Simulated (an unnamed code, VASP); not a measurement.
# MgC: VASP beside the unnamed code

File INCAR:

```
SYSTEM = MgC
  PREC = Accurate
  ENCUT = 840
  EDIFF = 1E-6
  ISMEAR = 0
  SIGMA = 0.1
  LREAL = .False.
  LASPH = .True.
  NELM = 120
  ALGO = Normal
  ISIF = 2
  LWAVE = .False.
  LCHARG = .False.
  GGA = PE
  NBANDS = 38
  GGA_COMPAT = .False.
```

Contents of KPOINTS:

```
regular mesh
0
Gamma
  8 6 4
  0 0 0
```

Contents of POSCAR:

```
MgC
1.0
    0.0000000000      0.0000000000      2.7206796699
    1.8436608085     -4.1491393363      0.0000000000
    5.5309824255      4.1491393363      0.0000000000
Mg C
4 4
Direct
    0.2500000000      0.7806334507      0.0731221831
    0.2500000000      0.2806334507      0.5731221831
    0.7500000000      0.7193665493      0.4268778169
    0.7500000000      0.2193665493      0.9268778169
    0.2500000000      0.3312379897      0.2229206701
    0.2500000000      0.8312379897      0.7229206701
    0.7500000000      0.1687620103      0.2770793299
    0.7500000000      0.6687620103      0.7770793299
```

Input for the unnamed code:

```yaml
crystal:
  lattice:
    - [0.0, 0.0, 2.7206796699]
    - [1.8436608085, -4.1491393363, 0.0]
    - [5.5309824255, 4.1491393363, 0.0]
  atoms:
    - { symbol: Mg, position: [0.25, 0.7806334507, 0.0731221831] }
    - { symbol: Mg, position: [0.25, 0.2806334507, 0.5731221831] }
    - { symbol: Mg, position: [0.75, 0.7193665493, 0.4268778169] }
    - { symbol: Mg, position: [0.75, 0.2193665493, 0.9268778169] }
    - { symbol: C, position: [0.25, 0.3312379897, 0.2229206701] }
    - { symbol: C, position: [0.25, 0.8312379897, 0.7229206701] }
    - { symbol: C, position: [0.75, 0.1687620103, 0.2770793299] }
    - { symbol: C, position: [0.75, 0.6687620103, 0.7770793299] }
basis:
  ecutwfc: 420
kpoints:
  mp_grid: { grid: [8, 6, 4] }
hamiltonian:
  xc: pbe
scf:
  occupations: { method: gaussian, width: 0.1 }
output:
  forces: true
  stress: true
  eigenvalues: true
```

Alike in both runs: task single point; functional PBE; k mesh 8 × 6 × 4; occupations gaussian, width 0.1 eV; no spin polarisation.

```csv
,VASP,unnamed code
version,VASP 6.6.1,unnamed code
potentials or method,"VASP PAW PBE potentials, release 64 (Mg_sv, C)","scalar-relativistic, plane waves, PAW"
plane-wave cutoff (eV),840,420
valence electrons in the cell,56,56
```

```tsv
	VASP	unnamed code	unnamed code less VASP
gap on the k mesh at the Fermi level (eV)	none	none	-
pressure (GPa)	-0.2	0.1	+0.21
traceless stress, the component that is largest in VASP (GPa)	-0.22	-0.24	-0.015
rms of the force components (eV/Å)	0.019	0.017	-0.0020
```

Atom by atom the forces differ by 0.003 eV/Å (rms over components). A gap of «none» marks a metal or a gap that the smearing closes.

Run times:

|  | VASP | unnamed code |
| --- | --- | --- |
| wall time | not given | 7.6 s |
| run on | 1 core | 1 thread |
| processor | AMD EPYC 7R43 (Zen 3) | Arm Neoverse V2 |
| launch command | `mpirun -np 1 vasp_std > vasp.out` | `dft run input.yaml --threads 1 --pin off --max-ram 2560MiB --backend cpu --events-out ev --progress --plain --runs-dir out` |

Each time is that of a single run on a host shared with other jobs, which can slow it. A time includes anything else that the run computed. The unnamed code was a development build.
